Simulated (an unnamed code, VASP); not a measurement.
**SrAl2: VASP beside the unnamed code**

```
CELL_PARAMETERS angstrom
4.49937 0.00000 0.00000
0.00000 4.49937 0.00000
0.00000 0.00000 7.82666
ATOMIC_POSITIONS crystal
Sr 0.50000 0.00000 0.32380
Sr 0.00000 0.50000 0.67620
Al 0.00000 0.00000 0.00000
Al 0.50000 0.50000 0.00000
Al 0.00000 0.50000 0.20442
Al 0.50000 0.00000 0.79558
```

Alike in both runs: task relaxation of cell and atoms; functional LDA; k mesh 8 × 8 × 6; occupations gaussian, width 0.1 eV; no spin polarisation.

|  | VASP | unnamed code |
| --- | --- | --- |
| version | VASP 6.6.1 | unnamed code |
| potentials or method | VASP PAW LDA potentials, release 64 (Sr_sv, Al) | scalar-relativistic, plane waves, PAW |
| plane-wave cutoff (eV) | 600 | 420 |
| valence electrons in the cell | 32 | 32 |

The unnamed code gave:

```
gap on the k mesh at the Fermi level, each at its own relaxed structure (eV)  : none
relaxed volume (Å³/atom)                                                      : 24.71
relaxed length of the cell vector where the two differ most in proportion (Å) : 4.402
```

Question: Which values does VASP return?

Answer: gap on the k mesh at the Fermi level, each at its own relaxed structure (eV): none; relaxed volume (Å³/atom): 24.74; relaxed length of the cell vector where the two differ most in proportion (Å): 4.404.

LDA's correlation is that of Perdew and Zunger in VASP and of Perdew and Wang (1992) in the unnamed code. A gap of «none» marks a metal or a gap that the smearing closes.

Cost of the runs:

- unnamed code: 35 s of wall time on 1 thread of an Intel Xeon 6975P-C (Granite Rapids), started by `dft run input.yaml --threads 1 --pin off --max-ram 2560MiB --backend cpu --events-out ev --progress --plain --runs-dir out`.

Each run was timed once on a shared host, so it is rough. The unnamed code's time covers its whole relaxation, of 5 steps. The unnamed code was a development build. These times show the scale of the cost.
